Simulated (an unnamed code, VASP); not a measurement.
Two plane-wave programs on AlB2As3

```
Al B As
1.0
     3.30612    0.00000    0.00000
    -1.65306    2.86318    0.00000
     0.00000    0.00000    9.41614
Al B As
1 2 3
Direct
  0.00000 0.00000 0.00000
  0.33333 0.66667 0.66858
  0.66667 0.33333 0.33142
  0.33333 0.66667 0.22830
  0.66667 0.33333 0.77170
  0.00000 0.00000 0.50000
```

Change from the starting cell: species swapped into the InSn2Te3 type (P-3m1, No. 164).

Alike in both runs: functional PBE; k mesh 12 × 12 × 4; occupations gaussian, width 0.1 eV; no spin polarisation.

The unnamed code relaxed the structure, and its values are those at the end. VASP's run is a single point on that final structure, the one shown.

|  | VASP | unnamed code |
| --- | --- | --- |
| version | VASP 6.6.1 | unnamed code |
| potentials or method | VASP PAW PBE potentials, release 64 (Al, B, As) | scalar-relativistic, plane waves, PAW |
| plane-wave cutoff (eV) | 520 | 420 |
| valence electrons in the cell | 24 | 54 |

The unnamed code gave:

| Property | Result |
| --- | --- |
| gap on the k mesh at the Fermi level (eV) | none |
| pressure (GPa) | 0.0 |
| rms of the force components (eV/Å) | 0.001 |

**Question.** Which values does VASP return?

**Answer.** gap on the k mesh at the Fermi level (eV): none; pressure (GPa): 0.3; rms of the force components (eV/Å): 0.017.

A gap of «none» marks a metal or a gap that the smearing closes. VASP's potentials hold 24 valence electrons a cell and the unnamed code's 54, so a difference there can come from the potentials and not from the codes.

Time and hardware:

- unnamed code: 86 s of wall time on 1 thread of an Arm Neoverse V1, started by `dft run input.yaml --threads 1 --pin off --max-ram 2560MiB --backend cpu --events-out ev --progress --plain --runs-dir out`.

Each time is that of a single run on a shared host, so it is rough. The unnamed code's time covers its whole relaxation, of 6 steps. The unnamed code was a development build.
